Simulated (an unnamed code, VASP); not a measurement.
**Two plane-wave programs on MnAl5**

```
Mn Al
1.0
     5.29863    0.00000    0.00000
    -2.64932    4.58875    0.00000
     0.00000    0.00000    4.46201
Mn Al
1 5
Direct
  0.00000 0.00000 0.00000
  0.33333 0.66667 0.00000
  0.66667 0.33333 0.00000
  0.50000 0.00000 0.50000
  0.50000 0.50000 0.50000
  0.00000 0.50000 0.50000
```

Change from the starting cell: species swapped into the SmFe5 type (P6/mmm, No. 191).

Alike in both runs: functional PBE; k mesh 6 × 6 × 4; occupations gaussian, width 0.1 eV; collinear spin.

The unnamed code relaxed the structure, and its values are those at the end. VASP's run is a single point on that final structure, the one shown.

```csv
,VASP,unnamed code
version,VASP 6.6.1,unnamed code
potentials or method,"VASP PAW PBE potentials, release 64 (Mn_pv, Al)","scalar-relativistic, plane waves, PAW"
plane-wave cutoff (eV),520,420
valence electrons in the cell,28,30
```

```csv
,VASP,unnamed code,unnamed code less VASP
gap on the k mesh at the Fermi level (eV),none,none,-
pressure (GPa),0.1,0.1,+0.02
net moment per atom (μB),0.66,0.66,0.000
size of the moment on the site where the two differ most (μB),3.97,4.10,+0.132
```

Site moments also hang on the region over which each program counts them. A gap of «none» marks a metal or a gap that the smearing closes. VASP's potentials hold 28 valence electrons a cell and the unnamed code's 30, so a difference there can come from the potentials and not from the codes.

Cost of the runs:

|  | unnamed code | VASP |
| --- | --- | --- |
| wall time | 39 s | not given |
| run on | 1 thread | 1 core |
| processor | Intel Xeon at 2.7 GHz | AMD EPYC 7R13 |
| launch command | `dft run input.yaml --threads 1 --pin off --max-ram 2560MiB --backend cpu --events-out ev --progress --plain --runs-dir out` | `mpirun -np 1 vasp_std > vasp.out` |

Each time is that of a single run on a shared host, so it is rough. The unnamed code's time covers its whole relaxation, of 5 steps. The unnamed code was a development build.
